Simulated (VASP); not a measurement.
Set up this calculation in VASP 6.6.1, as the native input.

| Quantity | Value |
| --- | --- |
| Task | single point |
| Functional | PBEsol |
| Dispersion | D3(BJ) |
| Potentials or basis | VASP PAW PBE potentials, release 64 (S, Ta_pv) |
| Cutoff | 400 eV |
| k mesh | 12 × 12 × 1 |
| Occupations | gaussian, width 0.04 eV |
| Spin | no spin polarisation |
| Dipole correction | yes |
| Further INCAR settings | ALGO = Normal; EDIFF = 1e-06; NBANDS = 18; NELMDL = -8 |

The structure of TaS2 (v_ha.a) lies in POSCAR:

```
TaS2
1.0
    3.2740703814      0.0000000000      0.0000000000
   -1.6370351907      2.8354281241      0.0000000000
    0.0000000000      0.0000000000     24.5200000000
S Ta
2 1
Direct
    0.6666666667      0.3333333333      0.3191097712
    0.6666666667      0.3333333333      0.4464301501
    0.3333333333      0.6666666667      0.3830945331
```

The input as run:

INCAR

```
PREC = Accurate
ENCUT = 400
EDIFF = 1E-6
ISMEAR = 0
SIGMA = 0.04
LREAL = False
LASPH = True
NELM = 120
ALGO = Normal
ISIF = 2
LWAVE = False
LCHARG = True
LDIPOL = True
IDIPOL = 3
DIPOL = 0.5 0.5 0.383
GGA = PS
IVDW = 12
LELF = True
LVHAR = True
LVACPOTAV = True
NBANDS = 18
GGA_COMPAT = False
NELMDL = -8
```

KPOINTS

```
Automatic mesh
0
Gamma
  12 12 1
```

Potentials or basis: VASP PAW PBE potentials, release 64 (S, Ta_pv).

Run with:

```console
$ cat potpaw_PBE.64/S/POTCAR potpaw_PBE.64/Ta_pv/POTCAR > POTCAR
$ mpirun -np 1 vasp_std > vasp.out
```

It gave:

```json
{
 "Largest force": "0.196 eV/Å",
 "Dispersion energy per atom": "-0.239 eV"
}
```

Caveat: the PAW data sets were made with another functional, which shifts forces and pressure a little.

Wall time 2.1 min on 1 thread of Intel(R) Xeon(R) Platinum 8375C CPU @ 2.90GHz (Ice Lake) (shared host), peak memory 0.29 GiB.
